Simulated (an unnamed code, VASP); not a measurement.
# One calculation of CdSe, two programs

```
Cd Se
1.0
     0.00000    2.87396    2.87396
     2.87396    0.00000    2.87396
     2.87396    2.87396    0.00000
Cd Se
1 1
Direct
  0.00000 0.00000 0.00000
  0.50000 0.50000 0.50000
```

Alike in both runs: functional PBEsol-based screened hybrid with a share of 0.25 of exact exchange and HFSCREEN = 0.207; k mesh 4 × 4 × 4; occupations fermi-dirac, width 0.05 eV; no spin polarisation.

|  | VASP | unnamed code |
| --- | --- | --- |
| version | VASP 6.6.1 | unnamed code |
| potentials or method | VASP PAW PBE potentials, release 64 (Cd, Se) | unnamed-code PAW |
| plane-wave cutoff (eV) | 520 | 420 |
| valence electrons in the cell | 18 | 36 |
| task | single point | band structure |

The unnamed code gave:

| Property | Result |
| --- | --- |
| gap on the k mesh at the Fermi level (eV) | 0.27 |
| least direct gap on the mesh (eV) | 1.48 |
| pressure (GPa) | -4.1 |

Task: Estimate VASP's values.

Result: gap on the k mesh at the Fermi level (eV): 0.27; least direct gap on the mesh (eV): 1.46; pressure (GPa): -3.8.

VASP's potentials were made for PBE, not for PBEsol-based screened hybrid. The functional is the same, so the differences come from potentials, cutoffs and numerics. VASP's potentials hold 18 valence electrons a cell and the unnamed code's 36, so a difference there can come from the potentials and not from the codes.

The k mesh is coarse, so the values compare programs but aren't converged. Noted on the unnamed code's run: the k mesh misses the band edges, so the gap on the mesh is wider than the one along the path.

How long it took:

|  | VASP | unnamed code |
| --- | --- | --- |
| wall time | not given | 46 s |
| run on | 1 core | 2 threads |
| processor | Intel Xeon Platinum 8375C (Ice Lake) | AMD EPYC 7R13 (Zen 3) |
| GPUs | none | 1 NVIDIA H100 GPU |
| launch command | `mpirun -np 1 vasp_std > vasp.out` | not recorded |

Each time is that of a single run on a host shared with other jobs, which can slow it. A run may also have computed things that aren't shown. The unnamed code was a development build. These times show the scale of the cost.
